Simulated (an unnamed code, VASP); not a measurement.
Two plane-wave programs on NaTi4Pd

The input INCAR:

```
SYSTEM = NaTi4Pd
PREC     = Accurate       ! precision mode
ENCUT    = 600            ! plane-wave cutoff, eV
EDIFF    = 1E-7           ! SCF threshold, eV
ISMEAR   = 0              ! smearing method
SIGMA    = 0.1            ! smearing width, eV
LREAL    = .False.        ! projectors in reciprocal space
LASPH    = .True.         ! aspherical terms in the spheres
NELM     = 100            ! most SCF steps
ALGO     = Normal         ! electronic algorithm
ISIF     = 3              ! what is computed and relaxed
LWAVE    = .False.        ! write WAVECAR
LCHARG   = .False.        ! write CHGCAR
GGA      = PE             ! functional
IBRION   = 2              ! ionic algorithm
NSW      = 100            ! ionic steps
EDIFFG   = -0.01          ! ionic threshold
```

KPOINTS

```
regular mesh
0
Gamma
  8 8 8
  0 0 0
```

Contents of POSCAR:

```
NaTi4Pd
1.0
    0.0000000000      3.7839558109      3.7839558109
    3.7839558109      0.0000000000      3.7839558109
    3.7839558109      3.7839558109      0.0000000000
Na Ti Pd
1 4 1
Direct
    0.5000000000      0.5000000000      0.5000000000
    0.6311831213      0.1229389596      0.1229389596
    0.1229389596      0.1229389596      0.1229389596
    0.1229389596      0.6311831213      0.1229389596
    0.1229389596      0.1229389596      0.6311831213
    0.7500000000      0.7500000000      0.7500000000
```

Input for the unnamed code:

```yaml
crystal:
  lattice:
    - [0.0, 3.7839558109, 3.7839558109]
    - [3.7839558109, 0.0, 3.7839558109]
    - [3.7839558109, 3.7839558109, 0.0]
  atoms:
    - { symbol: Na, position: [0.5, 0.5, 0.5] }
    - { symbol: Ti, position: [0.6311831213, 0.1229389596, 0.1229389596] }
    - { symbol: Ti, position: [0.1229389596, 0.1229389596, 0.1229389596] }
    - { symbol: Ti, position: [0.1229389596, 0.6311831213, 0.1229389596] }
    - { symbol: Ti, position: [0.1229389596, 0.1229389596, 0.6311831213] }
    - { symbol: Pd, position: [0.75, 0.75, 0.75] }
basis:
  ecutwfc: 420
kpoints:
  mp_grid: { grid: [8, 8, 8] }
hamiltonian:
  xc: pbe
scf:
  occupations: { method: gaussian, width: 0.1 }
output:
  forces: true
  stress: true
  eigenvalues: true
  write_density: true
  write_potential: true
  elf: true
  volumetric_format: npy
relax:
  adjacent_minimum: "off"
  f_tol: 0.01
  max_steps: 80
  cell: { stress_tol: 0.05 }
```

Change from the starting cell: species swapped into the DyCdNi4 type (F-43m, No. 216).

Alike in both runs: task relaxation of cell and atoms; functional PBE; k mesh 8 × 8 × 8; occupations gaussian, width 0.1 eV; no spin polarisation.

|  | VASP | unnamed code |
| --- | --- | --- |
| version | VASP 6.6.1 | unnamed code |
| potentials or method | VASP PAW PBE potentials, release 64 (Na_pv, Ti_sv, Pd) | scalar-relativistic, plane waves, PAW |
| plane-wave cutoff (eV) | 600 | 420 |
| valence electrons in the cell | 65 | 75 |

The unnamed code gave:

```
gap on the k mesh at the Fermi level, each at its own relaxed structure (eV)  : none
relaxed volume (Å³/atom)                                                      : 18.08
relaxed length of the cell vector where the two differ most in proportion (Å) : 5.354
```

Which values does VASP return?

gap on the k mesh at the Fermi level, each at its own relaxed structure (eV): none; relaxed volume (Å³/atom): 18.04; relaxed length of the cell vector where the two differ most in proportion (Å): 5.349.

A gap of «none» marks a metal or a gap that the smearing closes. VASP's potentials hold 65 valence electrons a cell and the unnamed code's 75, so a difference there can come from the potentials and not from the codes.

Run times:

|  | unnamed code | VASP |
| --- | --- | --- |
| wall time | 84 s | not given |
| run on | 1 thread | 1 core |
| processor | Arm Neoverse N1 | Intel Xeon Platinum 8259CL (Skylake/Cascade Lake) |
| launch command | `dft run input.yaml --threads 1 --pin off --max-ram 2048MiB --backend cpu --events-out ev --progress --plain --runs-dir out` | `mpirun -np 1 vasp_std > vasp.out` |

Each time is that of a single run on a shared host, so it is rough. The unnamed code's time covers its whole relaxation, of 3 steps. The unnamed code was a development build. These times show the scale of the cost.
